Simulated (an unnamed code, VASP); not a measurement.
## CoO in VASP and in the unnamed code

Contents of INCAR:

```
PREC = Accurate
ENCUT = 700
EDIFF = 1E-6
ISMEAR = -1
SIGMA = 0.05
LREAL = F
LASPH = T
NELM = 200
ALGO = Normal
ISIF = 2
LWAVE = F
LCHARG = F
ISPIN = 2
MAGMOM = 1 0
LORBIT = 11
NUPDOWN = 1.0
LMAXMIX = 4
GGA = PS
NBANDS = 22
GGA_COMPAT = F
```

The input KPOINTS:

```
Automatic mesh
0
Gamma
  9 9 9
```

File POSCAR:

```
CoO
1.0
    1.5054695445      0.8691832468      2.4399269062
   -1.5054695445      0.8691832468      2.4399269062
    0.0000000000     -1.7383664936      2.4399269062
Co O
1 1
Direct
    0.0000000000      0.0000000000      0.0000000000
    0.5000000000      0.5000000000      0.5000000000
```

input.yaml

```yaml
crystal:
  lattice:
    - [1.5054695445, 0.8691832468, 2.4399269062]
    - [-1.5054695445, 0.8691832468, 2.4399269062]
    - [0.0, -1.7383664936, 2.4399269062]
  atoms:
    - { symbol: Co, position: [0.0, 0.0, 0.0], spin: 1.0 }
    - { symbol: O, position: [0.5, 0.5, 0.5] }
hamiltonian:
  xc: pbesol
  pseudopotentials: { kind: paw }
magnetization:
  spin_polarized: true
  initial_magnetization: 1.0
  spin_locking: { lock_magnetization: hard }
kpoints:
  mp_grid: { grid: [9, 9, 9] }
scf:
  occupations: { method: fermi_dirac, width: 0.05 }
  lower_state_search: "off"
output:
  forces: true
  stress: true
  eigenvalues: true
```

Alike in both runs: task single point; functional PBEsol; k mesh 9 × 9 × 9; occupations fermi-dirac, width 0.05 eV; collinear spin; fixed moment 1 μB.

|  | VASP | unnamed code |
| --- | --- | --- |
| version | VASP 6.6.1 | unnamed code |
| potentials or method | VASP PAW PBE potentials, release 64 (Co_sv, O) | unnamed-code PAW |
| plane-wave cutoff (eV) | 700 | 420 |
| valence electrons in the cell | 23 | 23 |

VASP gave:

| Item | Value |
| --- | --- |
| pressure (GPa) | -25.3 |
| traceless stress, the component that is largest in VASP (GPa) | 0.28 |
| net moment per atom (μB) | 0.50 |
| size of the moment on the site where the two differ most (μB) | 0.96 |

**Question.** Which values does the unnamed code return?

**Answer.** Pressure (GPa): -24.5; traceless stress, the component that is largest in VASP (GPa): 0.27; net moment per atom (μB): 0.50; size of the moment on the site where the two differ most (μB): 0.94.

VASP's potentials were made for PBE, not for PBEsol. Site moments also hang on the region over which each program counts them.

Run times:

|  | VASP | unnamed code |
| --- | --- | --- |
| wall time | not given | 2.1 s |
| run on | 1 core | 2 threads |
| processor | Intel Xeon Platinum 8488C (Sapphire Rapids) | Intel Xeon Platinum 8488C (Sapphire Rapids) |
| launch command | `mpirun -np 1 vasp_std > vasp.out` | `dft run input.yaml --threads 2 --pin off --max-ram 5632MiB --backend cpu --events-out ev --progress --plain --runs-dir out` |

Each run was timed once on a host shared with other jobs, which can slow it. A time includes anything else that the run computed. The unnamed code was a development build. These times show the scale of the cost.
